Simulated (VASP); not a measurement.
**AlCo: single point with PBE**

AlCo:

```
Al Co
1.0
     2.85174    0.00004   -0.00006
     0.00004    2.85210   -0.00001
    -0.00006   -0.00001    2.85207
Al Co
1 1
Direct
  0.00000 0.99999 0.00001
  0.50000 0.50001 0.49999
```

```yaml
Program: VASP 6.6.1
Task: single point
Functional: PBE
Potentials_or_basis: VASP PAW PBE potentials, release 64 (Al, Co)
Cutoff: 520 eV
k_mesh: 12 × 12 × 12
Occupations: gaussian, width 0.15 eV
Spin: no spin polarisation
```

| Item | Value |
| --- | --- |
| Pressure | -0.2 GPa |
| Band gap on the k mesh | zero (bands 6 and 7 overlap by 2.63 eV) |

Levels at points of the mesh, in eV from the Fermi level:
| k point | band 4 | band 5 | band 6 | band 7 | band 8 | band 9 |
| --- | --- | --- | --- | --- | --- | --- |
| (0.00, 0.00, 0.00) | -0.83 | -0.83 | -0.83 | 5.96 | 5.96 | 5.96 |
| (0.50, 0.00, 0.00) | -1.71 | -1.71 | -0.72 | 0.18 | 8.40 | 10.60 |
| (0.00, 0.50, 0.00) | -1.71 | -1.70 | -0.72 | 0.18 | 8.40 | 10.60 |
| (0.50, 0.50, 0.00) | -2.67 | -1.50 | -1.50 | -0.23 | 2.42 | 3.44 |
| (0.00, 0.00, 0.50) | -1.71 | -1.70 | -0.72 | 0.18 | 8.40 | 10.60 |
| (0.50, 0.00, 0.50) | -2.67 | -1.50 | -1.50 | -0.23 | 2.42 | 3.44 |
| (0.00, 0.50, 0.50) | -2.67 | -1.50 | -1.50 | -0.23 | 2.42 | 3.44 |
| (0.50, 0.50, 0.50) | -0.20 | -0.20 | 2.39 | 2.39 | 2.39 | 4.09 |

It took 3.4 min on 1 thread of Intel(R) Xeon(R) Platinum 8259CL CPU @ 2.50GHz (Skylake/Cascade Lake) (shared host), peak memory 0.38 GiB.

Caveat: the run has no spin polarisation. Spin polarisation is off, so any magnetic state and its effect on volume and gap are missing.
